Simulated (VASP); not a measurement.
# CdS (F-43m) in VASP: notebook

The runs below take CdS through relaxation of cell and atoms, single point, with PBE.

Program: VASP 6.6.1. These are calculated values, not measurements. Logs are shortened: lines on timing, memory, paths and dates and some standing lists are left out, and cuts for length are marked.

### Step 1. The cell of the first run

It takes space group F-43m (No. 216, cubic). The conventional cell has a = 5.833 Å, b = 5.833 Å, c = 5.833 Å, α = 90.00°, β = 90.00°, γ = 90.00°. Within 3.3 Å of Cd (site symmetry -43m) lie 4 S at 2.53 Å. S (site symmetry -43m) has 4 Cd at 2.53 Å within 3.3 Å.

### Step 2. Relaxation of cell and atoms, PBE, target pressure 5 GPa, at which the enthalpy is minimised

Contents of INCAR:

```
PREC     = Accurate       # precision mode
ENCUT    = 500            # plane-wave cutoff, eV
EDIFF    = 1E-7           # SCF threshold, eV
ISMEAR   = 0              # smearing method
SIGMA    = 0.01           # smearing width, eV
LREAL    = False          # projectors in reciprocal space
LASPH    = True           # aspherical terms in the spheres
NELM     = 120            # most SCF steps
ALGO     = Normal         # electronic algorithm
ISIF     = 3              # what is computed and relaxed
LWAVE    = False          # write WAVECAR
LCHARG   = False          # write CHGCAR
GGA      = PE             # functional
IBRION   = 2              # ionic algorithm
NSW      = 50             # ionic steps
EDIFFG   = -0.01          # ionic threshold
PSTRESS  = 50.0         
GGA_COMPAT= False        
NELMIN   = 4
```

Contents of KPOINTS:

```
Automatic mesh
0
Gamma
  6 6 6
```

Contents of POSCAR:

```
CdS
1.0
    0.0000000000      2.9165000000      2.9165000000
    2.9165000000      0.0000000000      2.9165000000
    2.9165000000      2.9165000000      0.0000000000
Cd S
1 1
Direct
    0.0000000000      0.0000000000      0.0000000000
    0.2500000000      0.2500000000      0.2500000000
```

Potentials or basis: VASP PAW PBE potentials, release 64 (Cd, S).

Launch:

```bash
$ cat potpaw_PBE.64/Cd/POTCAR potpaw_PBE.64/S/POTCAR > POTCAR
$ mpirun -np 1 vasp_std > vasp.out
```

OUTCAR:

```text
PREC = Accurate
   ENCUT = 500
   EDIFF = 1E-7
   ISMEAR = 0
   LREAL = False
   LASPH = True
   NELM = 120
   ISIF = 3
   GGA = PE
   IBRION = 2
   NSW = 50
   EDIFFG = -0.01
   PSTRESS = 50.0
   NELMIN = 4

 ion  position               nearest neighbor table
   1  0.000  0.000  0.000-   2 2.53   2 2.53   2 2.53   2 2.53
   2  0.250  0.250  0.250-   1 2.53   1 2.53   1 2.53   1 2.53

  LATTYP: Found a face centered cubic cell.
 ALAT       =     5.8330000000

  Lattice vectors:

 A1 = (   0.0000000000,   2.9165000000,   2.9165000000)
 A2 = (   2.9165000000,   0.0000000000,   2.9165000000)
 A3 = (   2.9165000000,   2.9165000000,   0.0000000000)

Analysis of symmetry for initial positions (statically):
=====================================================================
 Subroutine PRICEL returns:
 Original cell was already a primitive cell.

 Routine SETGRP: Setting up the symmetry group for a
 face centered cubic supercell.

 Subroutine GETGRP returns: Found 24 space group operations
 (whereof 24 operations were pure point group operations)
 out of a pool of 48 trial point group operations.

The static configuration has the point symmetry T_d .

Analysis of symmetry for dynamics (positions and initial velocities):
=====================================================================
 Subroutine PRICEL returns:
 Original cell was already a primitive cell.

 Routine SETGRP: Setting up the symmetry group for a
 face centered cubic supercell.

 Subroutine GETGRP returns: Found 24 space group operations
 (whereof 24 operations were pure point group operations)
 out of a pool of 48 trial point group operations.

The dynamic configuration has the point symmetry T_d .

 Subroutine INISYM returns: Found 24 space group operations
 (whereof 24 operations are pure point group operations),
 and found     1 'primitive' translations

----------------------------------------------------------------------------------------

                                     Primitive cell

  volume of cell :      49.6153

  direct lattice vectors                    reciprocal lattice vectors
     0.000000000  2.916500000  2.916500000    -0.171438368  0.171438368  0.171438368
     2.916500000  0.000000000  2.916500000     0.171438368 -0.171438368  0.171438368
     2.916500000  2.916500000  0.000000000     0.171438368  0.171438368 -0.171438368

  length of vectors
     4.124553855  4.124553855  4.124553855     0.296939964  0.296939964  0.296939964

  position of ions in fractional coordinates (direct lattice)
     0.000000000  0.000000000  0.000000000
     0.250000000  0.250000000  0.250000000

  ion indices of the primitive-cell ions
   primitive index   ion index
                 1           1
                 2           2

----------------------------------------------------------------------------------------

 KPOINTS: Automatic mesh

Automatic generation of k-mesh.
 Grid dimensions read from file:
 generate k-points for:    6    6    6

 Generating k-lattice:

  Cartesian coordinates                     Fractional coordinates (reciprocal lattice)
    -0.028573061  0.028573061  0.028573061     0.166666667  0.000000000  0.000000000
     0.028573061 -0.028573061  0.028573061     0.000000000  0.166666667  0.000000000
     0.028573061  0.028573061 -0.028573061     0.000000000  0.000000000  0.166666667

  Length of vectors
     0.049489994  0.049489994  0.049489994

  Shift w.r.t. Gamma in fractional coordinates (k-lattice)
     0.000000000  0.000000000  0.000000000

 Subroutine IBZKPT returns following result:
 ===========================================

 Found     16 irreducible k-points:

 Following reciprocal coordinates:
            Coordinates               Weight
  0.000000  0.000000  0.000000      1.000000
  0.166667  0.000000  0.000000      8.000000
  0.333333  0.000000  0.000000      8.000000
  0.500000  0.000000  0.000000      4.000000
  0.166667  0.166667  0.000000      6.000000
  0.333333  0.166667  0.000000     24.000000
[... 8 lines left out ...]
 -0.333333  0.333333  0.166667     24.000000
 -0.333333  0.500000  0.166667     12.000000
   k-points           NKPTS =     16   k-points in BZ     NKDIM =     16   number of bands    NBANDS=     13
   number of dos      NEDOS =    301   number of ions     NIONS =      2
   total plane-waves  NPLWV =  27000
   dimension x,y,z NGX =    30 NGY =   30 NGZ =   30
   dimension x,y,z NGXF=    60 NGYF=   60 NGZF=   60
   ions per type =               1   1
   NGX,Y,Z   is equivalent  to a cutoff of  12.09, 12.09, 12.09 a.u.
   NGXF,Y,Z  is equivalent  to a cutoff of  24.18, 24.18, 24.18 a.u.
 SYSTEM =  unknown system
   PREC   = accura    normal or accurate (medium, high low for compatibility)
   ISTART =      0    job   : 0-new  1-cont  2-samecut
   ICHARG =      2    charge: 1-file 2-atom 10-const
   ISPIN  =      1    spin polarized calculation?
   LNONCOLLINEAR =      F non collinear calculations
[... 15 lines left out ...]
   NELECT =      18.0000    total number of electrons
   NUPDOWN=      -1.0000    fix difference up-down
   EMIN   =  10.00;   EMAX   =-10.00  energy-range for DOS
   EFERMI =   0.00;   METHOD = LEGACY
   ISMEAR =     0;   SIGMA  =   0.01  broadening in eV -4-tet -1-fermi 0-gaus
   EFERMI_NEDOS =   21; number of points for ismear=-14 and -15
   IALGO  =     38    algorithm
   IMIX   =      4    mixing-type and parameters
     AMIX     =   0.40;   BMIX     =  1.00
     AMIX_MAG =   1.60;   BMIX_MAG =  1.00
  volume/ion in A,a.u.               =      24.81       167.41
  Fermi-wavevector in a.u.,A,eV,Ry     =   1.167599  2.206442 18.548649  1.363287
  Thomas-Fermi vector in A             =   2.304097
   LORBIT       =      0    0 simple, 1 ext, 2 COOP (PROOUT), +10 PAW based schemes
   GGA     = PE    functional components
   LHFCALC =     F    Hartree Fock is set to
   AEXX    =    0.0000 exact exchange contribution
   IVDW    =     0    specifies the selected vdW correction
   LEPSILON=     F    determine dielectric tensor
   LRPA    =     F    only Hartree local field effects (RPA)
 conjugate gradient relaxation of ions
 non-spin polarized calculation
 Gauss-broadening in eV      SIGMA  =   0.01
  energy-cutoff  :      500.00
  volume of cell :       49.62
 maximum number of plane-waves:      1278
   NGX = 15   NGY = 15   NGZ = 15

--------------------------------------- Ionic step        1  -------------------------------------------

 number of electron      18.0000003 magnetization

 Free energy of the ion-electron system (eV)
  ---------------------------------------------------
  ext. energy  EPLUGINS =         0.00000000
  ---------------------------------------------------
  free energy    TOTEN  =        -6.11898727 eV

  energy without entropy =       -6.11898727  energy(sigma->0) =       -6.11898727

------------------------ aborting loop because EDIFF is reached ----------------------------------------

  FORCE on cell =-STRESS in cart. coord.  units (eV):
  Direction    XX          YY          ZZ          XY          YZ          ZX
  --------------------------------------------------------------------------------------
  -------------------------------------------------------------------------------------
  Total        0.9945021      0.9945021      0.9945021      0.0000000     -0.0000000      0.0000000
  in kB       32.1144405     32.1144405     32.1144405      0.0000000     -0.0000000      0.0000000
  external PRESSURE =     -17.8855595 kB  Pullay stress =      50.0000000 kB

 VOLUME and BASIS-vectors are now :
 -----------------------------------------------------------------------------
  energy-cutoff  :      500.00
  volume of cell :       49.62
      direct lattice vectors                 reciprocal lattice vectors
     0.000000000  2.916500000  2.916500000    -0.171438368  0.171438368  0.171438368
     2.916500000  0.000000000  2.916500000     0.171438368 -0.171438368  0.171438368
     2.916500000  2.916500000  0.000000000     0.171438368  0.171438368 -0.171438368
[... 46 lines left out ...]
  FREE ENERGIE OF THE ION-ELECTRON SYSTEM (eV)
  ---------------------------------------------------
  free  energy   TOTEN  =        -6.0620158412 eV

  energy  without entropy=       -6.0620158412  energy(sigma->0) =       -6.06201584

  enthalpy is  TOTEN    =        -4.5748773698 eV   P V=        1.4871384714

--------------------------------------- Ionic step        3  -------------------------------------------

 number of electron      18.0000008 magnetization

 Free energy of the ion-electron system (eV)
  ---------------------------------------------------
  ext. energy  EPLUGINS =         0.00000000
  ---------------------------------------------------
  free energy    TOTEN  =        -6.08779281 eV

  energy without entropy =       -6.08779281  energy(sigma->0) =       -6.08779281

 E-fermi :   1.6188     XC(G=0):  -9.2665

 val. band max:        1.5351644173   @ k =   0.0000   0.0000   0.0000
 cond. band min:       2.7380938026   @ k =   0.0000   0.0000   0.0000
 fundamental gap:      1.2029293853
 Fermi energy:         1.6187752928

 k-point     1 :       0.0000    0.0000    0.0000
  band No.  band energies     occupation
      1     -10.9919      2.00000
      2      -6.2904      2.00000
      3      -6.2904      2.00000
      4      -6.2904      2.00000
      5      -5.7756      2.00000
      6      -5.7756      2.00000
      7       1.5352      2.00000
      8       1.5352      2.00000
      9       1.5352      2.00000
     10       2.7381      0.00000
     11       8.0729      0.00000
     12       8.0729      0.00000
     13       8.0729      0.00000

 k-point     2 :       0.1667    0.0000    0.0000
  band No.  band energies     occupation
      1     -10.8799      2.00000
      2      -6.2502      2.00000
      3      -6.2502      2.00000
      4      -6.1887      2.00000
      5      -5.7764      2.00000
      6      -5.7764      2.00000
      7      -0.0052      2.00000
      8       1.3196      2.00000
      9       1.3196      2.00000
     10       3.9053      0.00000
     11       7.7524      0.00000
[... 246 lines left out ...]
 POSITION                                       TOTAL-FORCE (eV/Angst)
 -----------------------------------------------------------------------------------
      0.00000      0.00000      0.00000        -0.000000     -0.000000     -0.000000
      1.44616      1.44616      1.44616         0.000000      0.000000      0.000000
 -----------------------------------------------------------------------------------
    total drift:                               -0.000000     -0.000000     -0.000000

  FREE ENERGIE OF THE ION-ELECTRON SYSTEM (eV)
  ---------------------------------------------------
  free  energy   TOTEN  =        -6.0877928103 eV

  energy  without entropy=       -6.0877928103  energy(sigma->0) =       -6.08779281

  enthalpy is  TOTEN    =        -4.5776116282 eV   P V=        1.5101811821

 reached required accuracy - stopping structural energy minimisation
```

It took 29 s on 1 thread of Intel Xeon 8481C, shared host; peak memory 0.17 GiB.

What came out:

```yaml
Free_energy: -6.0878 eV
Relaxed_volume: 24.20 Å³/atom
Relaxed_cell: a = 4.090 Å, b = 4.090 Å, c = 4.090 Å, α = 60.00°, β = 60.00°, γ = 60.00°
Space_group_after_relaxing_to_0.1_Å: F-43m (No. 216)
Energy_change_on_relaxing_the_run_minimises_the_enthalpy: +15.6 meV/atom
Ionic_steps: 3
Pressure_after_relaxing: 5.0 GPa
Band_gap_on_the_k_mesh: 1.20 eV
```

The path:
| step | energy change (eV) | largest force (eV/Å) | pressure (GPa) | volume (Å³) |
| --- | --- | --- | --- | --- |
| 1 | 0.0000 | 0.0000 | 3.21 | 49.62 |
| 2 | 0.0570 | 0.0000 | 6.21 | 47.65 |
| 3 | 0.0312 | 0.0000 | 5.00 | 48.39 |

Final structure:
```
Cd S
1.0
     0.00000    2.89232    2.89232
     2.89232    0.00000    2.89232
     2.89232    2.89232    0.00000
Cd S
1 1
Direct
  0.00000 0.00000 0.00000
  0.25000 0.25000 0.25000
```

Caveat: the cell is relaxed towards a set pressure, so the run minimises the enthalpy, not the energy.

### Step 3. Single point, PBE

This run uses another cell than the first one, of 27.11 Å³/atom.

Contents of INCAR:

```
SYSTEM = CdS
PREC = Accurate ; ENCUT = 500
EDIFF = 1E-6 ; ISMEAR = 0
SIGMA = 0.01 ; LREAL = .FALSE.
LASPH = .TRUE. ; NELM = 120
ALGO = Normal ; ISIF = 2
LWAVE = .FALSE. ; LCHARG = .FALSE.
GGA = PE ; NBANDS = 16
GGA_COMPAT = .FALSE.
```

Contents of KPOINTS:

```
regular mesh
0
G
  6 6 6
  0 0 0
```

Contents of POSCAR:

```
CdS
1.0
    0.0000000000      3.0041880052      3.0041880052
    3.0041880052      0.0000000000      3.0041880052
    3.0041880052      3.0041880052      0.0000000000
Cd S
1 1
Direct
    0.0000000000      0.0000000000      0.0000000000
    0.2500000000      0.2500000000      0.2500000000
```

Potentials or basis: VASP PAW PBE potentials, release 64 (Cd, S).

Launch:

```bash
$ cat potpaw_PBE.64/Cd/POTCAR potpaw_PBE.64/S/POTCAR > POTCAR
$ mpirun -np 1 vasp_std > vasp.out
```

Run time: 7.2 s. Hardware: 1 thread of Intel Xeon 8481C, shared host; peak memory 0.18 GiB.

It converged, with:

* Free energy: -6.1349 eV
* Pressure: -1.8 GPa
* Band gap on the k mesh: 0.95 eV

Levels at points of the mesh, in eV from the valence-band top:
```tsv
k point	band 5	band 6	band 7	band 8	band 9	band 10	band 11	band 12	band 13	band 14
(0.00, 0.00, 0.00)	-7.09	-7.09	0.00	0.00	0.00	0.95	6.54	6.54	6.54	10.95
(0.50, 0.00, 0.00)	-7.06	-6.78	-3.89	-0.63	-0.63	2.86	6.99	6.99	7.20	10.81
(0.50, 0.50, 0.00)	-7.02	-6.72	-3.58	-1.59	-1.59	3.69	4.21	8.88	10.25	10.25
```

PBE gaps usually lie below the measured ones, often by a third to a half.

### Step 4. Single point, PBE

This run uses another cell than the first one, of 22.70 Å³/atom.

INCAR is that of step 3.

KPOINTS is that of step 3.

Contents of POSCAR:

```
CdS
1.0
    0.0000000000      2.8314411818      2.8314411818
    2.8314411818      0.0000000000      2.8314411818
    2.8314411818      2.8314411818      0.0000000000
Cd S
1 1
Direct
    0.0000000000      0.0000000000      0.0000000000
    0.2500000000      0.2500000000      0.2500000000
```

Launch:

```bash
$ cat potpaw_PBE.64/Cd/POTCAR potpaw_PBE.64/S/POTCAR > POTCAR
$ mpirun -np 1 vasp_std > vasp.out
```

It took 12 s on 1 thread of Intel Xeon 8481C, shared host; peak memory 0.17 GiB.

It converged, with:

```
Free energy            : -5.9449 eV
Pressure               : 10.5 GPa
Band gap on the k mesh : 1.34 eV
```

Levels at points of the mesh, in eV from the valence-band top:
| k point | band 6 | band 7 | band 8 | band 9 | band 10 | band 11 | band 12 | band 13 |
| --- | --- | --- | --- | --- | --- | --- | --- | --- |
| (0.00, 0.00, 0.00) | -7.50 | 0.00 | 0.00 | 0.00 | 1.34 | 6.50 | 6.50 | 6.50 |
| (0.50, 0.00, 0.00) | -7.03 | -4.98 | -0.89 | -0.89 | 3.13 | 6.99 | 6.99 | 7.73 |
| (0.50, 0.50, 0.00) | -6.96 | -4.36 | -2.21 | -2.21 | 3.38 | 4.42 | 9.64 | 11.31 |

Caveat: the cell stands under pressure. As with any semilocal functional, this PBE gap is likely too small.

### Step 5. Relaxation of cell and atoms, PBE, target pressure -2 GPa, at which the enthalpy is minimised

Contents of INCAR:

```
PREC = Accurate ; ENCUT = 500
EDIFF = 1E-7 ; ISMEAR = 0
SIGMA = 0.01 ; LREAL = F
LASPH = T ; NELM = 120
ALGO = Normal ; ISIF = 3
LWAVE = F ; LCHARG = F
GGA = PE ; IBRION = 2
NSW = 50 ; EDIFFG = -0.01
PSTRESS = -20.0 ; GGA_COMPAT = F
NELMIN = 4
```

Contents of KPOINTS:

```
Automatic mesh
0
Gamma
  6 6 6
```

Contents of POSCAR:

```
CdS
1.0
    0.0000000000      2.9165000000      2.9165000000
    2.9165000000      0.0000000000      2.9165000000
    2.9165000000      2.9165000000      0.0000000000
Cd S
1 1
Direct
    0.0000000000      0.0000000000      0.0000000000
    0.2500000000      0.2500000000      0.2500000000
```

Launch:

```bash
$ cat potpaw_PBE.64/Cd/POTCAR potpaw_PBE.64/S/POTCAR > POTCAR
$ mpirun -np 1 vasp_std > vasp.out
```

It took 33 s on 1 thread of Intel Xeon (Emerald Rapids), shared host; peak memory 0.17 GiB.

The run converged. Its results:

- Free energy: -6.1309 eV
- Relaxed volume: 27.22 Å³/atom
- Relaxed cell: a = 4.254 Å, b = 4.254 Å, c = 4.254 Å, α = 60.00°, β = 60.00°, γ = 60.00°
- Space group after relaxing (to 0.1 Å): F-43m (No. 216)
- Energy change on relaxing (the run minimises the enthalpy): -6.0 meV/atom
- Ionic steps: 3
- Pressure after relaxing: -2.0 GPa
- Band gap on the k mesh: 0.94 eV

Step by step:
| step | energy change (eV) | largest force (eV/Å) | pressure (GPa) | volume (Å³) |
| --- | --- | --- | --- | --- |
| 1 | 0.0000 | 0.0000 | 3.21 | 49.62 |
| 2 | 0.0065 | 0.0000 | -2.92 | 55.64 |
| 3 | -0.0120 | 0.0000 | -1.98 | 54.44 |

Final structure:
```
CELL_PARAMETERS angstrom
0.00000 3.00805 3.00805
3.00805 0.00000 3.00805
3.00805 3.00805 0.00000
ATOMIC_POSITIONS crystal
Cd 0.00000 0.00000 0.00000
S 0.25000 0.25000 0.25000
```

Levels at points of the mesh, in eV from the valence-band top:
| k point | band 7 | band 8 | band 9 | band 10 | band 11 | band 12 |
| --- | --- | --- | --- | --- | --- | --- |
| (0.00, 0.00, 0.00) | 0.00 | 0.00 | 0.00 | 0.94 | 6.54 | 6.54 |
| (0.50, 0.00, 0.00) | -3.87 | -0.63 | -0.63 | 2.86 | 6.99 | 6.99 |
| (0.50, 0.50, 0.00) | -3.56 | -1.58 | -1.58 | 3.69 | 4.20 | 8.86 |

Caveat: the cell is relaxed towards a set pressure, so the run minimises the enthalpy, not the energy. A hybrid or GW would open this gap; PBE tends to underestimate it.

### Step 6. Single point, PBE

This run uses another cell than the first one, of 24.07 Å³/atom.

Contents of INCAR:

```
SYSTEM = CdS
ALGO = Normal ; EDIFF = 1E-6
ENCUT = 500 ; GGA = PE
GGA_COMPAT = .False. ; ISIF = 2
ISMEAR = 0 ; LASPH = .True.
LCHARG = .True. ; LELF = .True.
LREAL = .False. ; LVHAR = .True.
LWAVE = .False. ; NBANDS = 16
NELM = 120 ; PREC = Accurate
SIGMA = 0.01
```

Contents of KPOINTS:

```
k-points
0
Gamma
  6 6 6
  0 0 0
```

Contents of POSCAR:

```
CdS
1.0
    0.0000000000      2.8873596364      2.8873596364
    2.8873596364      0.0000000000      2.8873596364
    2.8873596364      2.8873596364      0.0000000000
Cd S
1 1
Direct
    0.0000000000      0.0000000000      0.0000000000
    0.2500000000      0.2500000000      0.2500000000
```

Potentials or basis: VASP PAW PBE potentials, release 64 (Cd, S).

Launch:

```bash
$ cat potpaw_PBE.64/Cd/POTCAR potpaw_PBE.64/S/POTCAR > POTCAR
$ mpirun -np 1 vasp_std > vasp.out
```

It took 20 s on 1 thread of Intel Xeon (Emerald Rapids), shared host; peak memory 0.16 GiB.

The run converged. Its results:

| Item | Value |
| --- | --- |
| Free energy | -6.0795 eV |
| Pressure | 5.4 GPa |
| Band gap on the k mesh | 1.21 eV |

Levels at points of the mesh, in eV from the valence-band top:
```csv
k point,band 6,band 7,band 8,band 9,band 10,band 11,band 12,band 13
"(0.00, 0.00, 0.00)",-7.32,0.00,0.00,0.00,1.21,6.54,6.54,6.54
"(0.50, 0.00, 0.00)",-6.92,-4.59,-0.80,-0.80,3.06,7.01,7.01,7.57
"(0.50, 0.50, 0.00)",-6.85,-4.09,-1.99,-1.99,3.50,4.38,9.36,10.96
```

Caveat: the cell stands under pressure.

### Step 7. The runs side by side

```csv
task,cell,gap on the mesh (eV),pressure (GPa)
relaxation of cell and atoms,"relaxed to 5 GPa from a = 4.125 Å, angles 60.0°, 2 atoms",1.20,5.0
single point,"a = 4.249 Å, angles 60.0°, 2 atoms",0.95,-1.8
single point,"a = 4.004 Å, angles 60.0°, 2 atoms",1.34,10.5
relaxation of cell and atoms,"relaxed to -2 GPa from a = 4.125 Å, angles 60.0°, 2 atoms",0.94,-2.0
single point,"a = 4.083 Å, angles 60.0°, 2 atoms",1.21,5.4
```

Alike in all rows: level PBE; potentials or basis VASP PAW PBE potentials, release 64 (Cd, S); no spin polarisation; k mesh 6 × 6 × 6; cutoff (eV) 500; smearing gaussian 0.01 eV.

Caveats: the cell is relaxed towards a set pressure, so the run minimises the enthalpy, not the energy (at least some runs); the cell stands under pressure (at least some runs).

Absolute energies hang on the potentials; compare differences alone.
